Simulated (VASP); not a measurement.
# Cr (Cmcm) in VASP: further runs

Runs on Cr. Level: PBE. Tasks: single point.

Everything below comes from runs of VASP 6.6.1. Logs are shortened: lines on timing, memory, paths and dates and some standing lists are left out, and cuts for length are marked.

### Step 1. The cell of the first run

It takes space group Cmcm (No. 63, orthorhombic). The conventional cell has a = 2.294 Å, b = 4.934 Å, c = 4.064 Å, α = 90.00°, β = 90.00°, γ = 90.00°. Cr (site symmetry m2m) has 12 Cr at 2.29 to 2.72 Å within 3.0 Å.

### Step 2. Single point, PBE

The input, INCAR:

```
SYSTEM = Cr
ALGO = Fast
EDIFF = 1E-6
ENCUT = 520
GGA = PE
ISIF = 2
ISMEAR = 0
LASPH = .TRUE.
LCHARG = .TRUE.
LELF = .TRUE.
LREAL = .FALSE.
LVHAR = .TRUE.
LWAVE = .FALSE.
NBANDS = 19
NELM = 100
PREC = Accurate
SIGMA = 0.15
```

The input, KPOINTS:

```
k-points
0
G
  22 22 12
  0 0 0
```

The input, POSCAR:

```
Cr
1.0
    1.1470505050     -2.4670251200      0.0000000000
    1.1470505050      2.4670251200      0.0000000000
    0.0000000000      0.0000000000      4.0643107400
Cr
2
Direct
    0.1294674200      0.8705325800      0.7500000000
    0.8705325800      0.1294674200      0.2500000000
```

Potentials or basis: VASP PAW PBE potentials, release 64 (Cr_pv).

Started as:

```
> cat potpaw_PBE.64/Cr_pv/POTCAR > POTCAR
> mpirun -np 1 vasp_std > vasp.out
```

OUTCAR:

```text
SYSTEM = Cr
   EDIFF = 1E-6
   ENCUT = 520
   GGA = PE
   ISIF = 2
   ISMEAR = 0
   LASPH = .TRUE.
   LREAL = .FALSE.
   NELM = 100
   PREC = Accurate

 ion  position               nearest neighbor table
   1  0.129  0.871  0.750-   2 2.40   2 2.40   2 2.62   2 2.62   2 2.62   2 2.62
   2  0.871  0.129  0.250-   1 2.40   1 2.40   1 2.62   1 2.62   1 2.62   1 2.62

  LATTYP: Found a base centered orthorhombic cell.
 ALAT       =     2.2941010100
 B/A-ratio  =     2.1507554456
 C/A-ratio  =     1.7716354782

  Lattice vectors:

 A1 = (   1.1470505050,  -2.4670251200,   0.0000000000)
 A2 = (   1.1470505050,   2.4670251200,   0.0000000000)
 A3 = (   0.0000000000,   0.0000000000,   4.0643107400)

Analysis of symmetry for initial positions (statically):
=====================================================================
 Subroutine PRICEL returns:
 Original cell was already a primitive cell.

 Routine SETGRP: Setting up the symmetry group for a
 base centered orthorhombic supercell.

 Subroutine GETGRP returns: Found  8 space group operations
 (whereof  4 operations were pure point group operations)
 out of a pool of  8 trial point group operations.

The static configuration has the point symmetry C_2h.
 The point group associated with its full space group is D_2h.

Analysis of symmetry for dynamics (positions and initial velocities):
=====================================================================
 Subroutine PRICEL returns:
 Original cell was already a primitive cell.

 Routine SETGRP: Setting up the symmetry group for a
 base centered orthorhombic supercell.

 Subroutine GETGRP returns: Found  8 space group operations
 (whereof  4 operations were pure point group operations)
 out of a pool of  8 trial point group operations.

The dynamic configuration has the point symmetry C_2h.
 The point group associated with its full space group is D_2h.

 Subroutine INISYM returns: Found  8 space group operations
 (whereof  4 operations are pure point group operations),
 and found     1 'primitive' translations

----------------------------------------------------------------------------------------

                                     Primitive cell

  volume of cell :      23.0024

  direct lattice vectors                    reciprocal lattice vectors
     1.147050505 -2.467025120  0.000000000     0.435900597 -0.202673250  0.000000000
     1.147050505  2.467025120  0.000000000     0.435900597  0.202673250  0.000000000
     0.000000000  0.000000000  4.064310740     0.000000000  0.000000000  0.246044179

  length of vectors
[... 81 lines left out ...]
   NELM   =    100;   NELMIN=  2; NELMDL= -5     # of ELM steps
   EDIFF  = 0.1E-05   stopping-criterion for ELM
   LREAL  =      F    real-space projection
   EDIFFG = 0.1E-04   stopping-criterion for IOM
   NSW    =      0    number of steps for IOM
   IBRION =     -1    ionic relax: 0-MD 1-quasi-New 2-CG
   NFREE  =      0    steps in history (QN), initial steepest desc. (CG)
   ISIF   =      2    stress and relaxation
   ISYM   =      2    0-nonsym 1-usesym 2-fastsym
   POTIM  = 0.5000    time-step for ionic-motion
   TEBEG  =    0.0;   TEEND  =   0.0 temperature during run
   PSTRESS=    0.0 pullay stress
   NELECT =      24.0000    total number of electrons
   NUPDOWN=      -1.0000    fix difference up-down
   EMIN   =  10.00;   EMAX   =-10.00  energy-range for DOS
   EFERMI =   0.00;   METHOD = LEGACY
   ISMEAR =     0;   SIGMA  =   0.15  broadening in eV -4-tet -1-fermi 0-gaus
   EFERMI_NEDOS =   21; number of points for ismear=-14 and -15
   IALGO  =     68    algorithm
   IMIX   =      4    mixing-type and parameters
     AMIX     =   0.40;   BMIX     =  1.00
     AMIX_MAG =   1.60;   BMIX_MAG =  1.00
  volume/ion in A,a.u.               =      11.50        77.61
  Fermi-wavevector in a.u.,A,eV,Ry     =   1.660431  3.137760 37.511698  2.757032
  Thomas-Fermi vector in A             =   2.747669
   LORBIT       =      0    0 simple, 1 ext, 2 COOP (PROOUT), +10 PAW based schemes
   GGA     = PE    functional components
   LHFCALC =     F    Hartree Fock is set to
   AEXX    =    0.0000 exact exchange contribution
   IVDW    =     0    specifies the selected vdW correction
   LEPSILON=     F    determine dielectric tensor
   LRPA    =     F    only Hartree local field effects (RPA)
 non-spin polarized calculation
 RMM-DIIS sequential band-by-band and
 Gauss-broadening in eV      SIGMA  =   0.15
  energy-cutoff  :      520.00
  volume of cell :       23.00
 maximum number of plane-waves:       646
   NGX = 11   NGY = 11   NGZ = 15

 number of electron      23.9999987 magnetization

 Free energy of the ion-electron system (eV)
  ---------------------------------------------------
  ext. energy  EPLUGINS =         0.00000000
  ---------------------------------------------------
  free energy    TOTEN  =       -18.38296282 eV

  energy without entropy =      -18.35130116  energy(sigma->0) =      -18.36713199

 E-fermi :  11.0092     XC(G=0): -13.6687

 val. band max:       11.0090483278   @ k =   0.1818   0.0909   0.0833
 cond. band min:      11.0094048140   @ k =   0.4545   0.0455   0.5000
 fundamental gap:      0.0003564862
 Fermi energy:        11.0092015730

 k-point     1 :       0.0000    0.0000    0.0000
  band No.  band energies     occupation
      1     -32.4722      2.00000
      2     -31.9247      2.00000
      3     -31.6762      2.00000
      4     -31.5134      2.00000
      5     -31.4278      2.00000
      6     -31.4165      2.00000
[... 505 lines left out ...]
      6     -31.5748      2.00000
[... 11 lines left out ...]
     18      18.3488      0.00000
     19      19.6957      0.00000

 [... further k-points ...]

------------------------ aborting loop because EDIFF is reached ----------------------------------------

  FORCE on cell =-STRESS in cart. coord.  units (eV):
  Direction    XX          YY          ZZ          XY          YZ          ZX
  --------------------------------------------------------------------------------------
  -------------------------------------------------------------------------------------
  Total        1.0144116      0.5930080      1.5207659      0.0000000      0.0000000      0.0000000
  in kB       70.6564466     41.3045725    105.9253549      0.0000000      0.0000000      0.0000000
  external PRESSURE =      72.6287913 kB  Pullay stress =       0.0000000 kB

 VOLUME and BASIS-vectors are now :
 -----------------------------------------------------------------------------
  energy-cutoff  :      520.00
  volume of cell :       23.00
      direct lattice vectors                 reciprocal lattice vectors
     1.147050505 -2.467025120  0.000000000     0.435900597 -0.202673250  0.000000000
     1.147050505  2.467025120  0.000000000     0.435900597  0.202673250  0.000000000
     0.000000000  0.000000000  4.064310740     0.000000000  0.000000000  0.246044179

 POSITION                                       TOTAL-FORCE (eV/Angst)
 -----------------------------------------------------------------------------------
      1.14705      1.82823      3.04823         0.000000     -0.161909      0.000000
      1.14705     -1.82823      1.01608         0.000000      0.161909     -0.000000
 -----------------------------------------------------------------------------------
    total drift:                               -0.000000     -0.000000     -0.000000

  FREE ENERGIE OF THE ION-ELECTRON SYSTEM (eV)
  ---------------------------------------------------
  free  energy   TOTEN  =       -18.3829628249 eV

  energy  without entropy=      -18.3513011620  energy(sigma->0) =      -18.36713199
```

OSZICAR:

```text
N       E                     dE             d eps       ncg     rms          rms(c)
DAV:   1     0.238731854909E+03    0.23873E+03   -0.14525E+04 35426   0.160E+03
DAV:   2    -0.134472633175E+02   -0.25218E+03   -0.24654E+03 35839   0.440E+02
DAV:   3    -0.211581629832E+02   -0.77109E+01   -0.76171E+01 37136   0.926E+01
DAV:   4    -0.212617450165E+02   -0.10358E+00   -0.10348E+00 47325   0.969E+00
DAV:   5    -0.212635397027E+02   -0.17947E-02   -0.17890E-02 38619   0.124E+00    0.178E+01
RMM:   6    -0.183851986799E+02    0.28783E+01   -0.11950E+01 36014   0.350E+01    0.234E+00
RMM:   7    -0.183968309092E+02   -0.11632E-01   -0.56088E-01 37345   0.551E+00    0.126E+00
RMM:   8    -0.183827036997E+02    0.14127E-01   -0.33163E-02 40236   0.157E+00    0.338E-01
RMM:   9    -0.183826983870E+02    0.53127E-05   -0.78401E-03 43804   0.830E-01    0.123E-01
RMM:  10    -0.183828870383E+02   -0.18865E-03   -0.28346E-03 43765   0.494E-01    0.872E-02
RMM:  11    -0.183828841459E+02    0.28924E-05   -0.11172E-03 43817   0.340E-01    0.356E-02
RMM:  12    -0.183829541568E+02   -0.70011E-04   -0.70582E-04 54738   0.156E-01    0.337E-02
RMM:  13    -0.183829621615E+02   -0.80046E-05   -0.66090E-05 52539   0.653E-02    0.493E-02
RMM:  14    -0.183829606167E+02    0.15447E-05   -0.32278E-05 43215   0.584E-02    0.371E-02
RMM:  15    -0.183829626435E+02   -0.20268E-05   -0.18618E-05 49979   0.265E-02    0.246E-02
RMM:  16    -0.183829628249E+02   -0.18141E-06   -0.20012E-06 30065   0.114E-02
   1 F= -.18382963E+02 E0= -.18367132E+02  d E =-.316617E-01
```

stdout:

```text
POSCAR found type information on POSCAR Cr
 POSCAR found :  1 types and       2 ions
 scaLAPACK will be used
 LDA part: xc-table for (Slater+PW92), standard interpolation
 POSCAR, INCAR and KPOINTS ok, starting setup
 FFT: planning ... GRIDC
 FFT: planning ... GRID_SOFT
 FFT: planning ... GRID
 WAVECAR not read
 entering main loop
```

Wall time 3.5 min (1 thread of Intel Xeon 6975P-C (Granite Rapids), shared host); peak memory 0.41 GiB.

What came out:

| Item | Value |
| --- | --- |
| Free energy | -18.3830 eV |
| Pressure | 7.3 GPa |
| Largest force | 0.162 eV/Å |
| Band gap on the k mesh | zero (band 12 reaches 11.32 eV, above the bottom of band 13 at 10.60 eV) |

Forces on the atoms (eV/Å):
```
Cr   0.000 -0.162  0.000
Cr   0.000  0.162  0.000
```

Levels at points of the mesh, in eV from the Fermi level:
| k point | band 9 | band 10 | band 11 | band 12 | band 13 | band 14 | band 15 | band 16 |
| --- | --- | --- | --- | --- | --- | --- | --- | --- |
| (0.00, 0.00, 0.00) | -2.17 | -1.95 | -0.87 | 0.18 | 1.01 | 1.01 | 1.05 | 1.70 |
| (0.50, 0.00, 0.00) | -3.75 | -1.34 | -0.29 | 0.04 | 0.26 | 1.86 | 2.05 | 2.26 |
| (0.50, 0.50, 0.00) | -2.61 | -2.42 | -1.95 | -1.42 | 0.55 | 2.07 | 2.57 | 2.73 |
| (0.00, 0.00, 0.50) | -1.96 | -1.96 | -1.17 | -1.17 | 0.56 | 0.56 | 0.77 | 0.77 |
| (0.50, 0.00, 0.50) | -2.37 | -2.37 | 0.09 | 0.09 | 1.33 | 1.33 | 2.38 | 2.38 |
| (0.50, 0.50, 0.50) | -2.72 | -2.72 | 0.31 | 0.31 | 1.53 | 1.53 | 2.32 | 2.32 |

Caveat: the run has no spin polarisation. Spin polarisation is off, so any magnetic state and its effect on volume and gap are missing.

### Step 3. Single point, PBE

The input, INCAR:

```
SYSTEM = Cr
PREC = Accurate ; ENCUT = 520
EDIFF = 1E-6 ; ISMEAR = 0
SIGMA = 0.15 ; LREAL = .False.
LASPH = .True. ; NELM = 80
ALGO = Fast ; ISIF = 2
LWAVE = .False. ; LCHARG = .False.
GGA = PE ; NBANDS = 19
```

The input, KPOINTS:

```
Automatic mesh
0
Gamma
  24 24 14
  0 0 0
```

POSCAR is that of step 2.

Potentials or basis: VASP PAW PBE potentials, release 64 (Cr_pv).

Started as:

```
> cat potpaw_PBE.64/Cr_pv/POTCAR > POTCAR
> mpirun -np 1 vasp_std > vasp.out
```

Run time: 4.2 min. Hardware: 1 thread of Intel Xeon 6975P-C (Granite Rapids), shared host; peak memory 0.51 GiB.

Results (log left out):

```yaml
Free_energy: -18.3831 eV
Pressure: 7.2 GPa
Largest_force: 0.157 eV/Å
Band_gap_on_the_k_mesh: zero (band 12 reaches 11.36 eV, above the bottom of band 13 at 10.56 eV)
```

Forces in eV/Å, atoms in the order of the input:
```
Cr   0.000 -0.157  0.000
Cr   0.000  0.157  0.000
```

Stress tensor (GPa, compression positive):
```
 7.07  0.00  0.00
 0.00  4.03  0.00
 0.00  0.00 10.49
```

Levels at points of the mesh, in eV from the Fermi level:
```tsv
k point	band 10	band 11	band 12	band 13	band 14	band 15
(0.00, 0.00, 0.00)	-1.95	-0.87	0.17	1.01	1.01	1.05
(0.50, 0.00, 0.00)	-1.34	-0.29	0.04	0.25	1.86	2.05
(0.50, 0.50, 0.00)	-2.42	-1.96	-1.42	0.54	2.06	2.57
(0.00, 0.00, 0.50)	-1.96	-1.17	-1.17	0.56	0.56	0.77
(0.50, 0.00, 0.50)	-2.37	0.09	0.09	1.33	1.33	2.38
(0.50, 0.50, 0.50)	-2.73	0.31	0.31	1.53	1.53	2.31
```

Caveat: the run has no spin polarisation. Spin polarisation is off, so any magnetic state and its effect on volume and gap are missing.
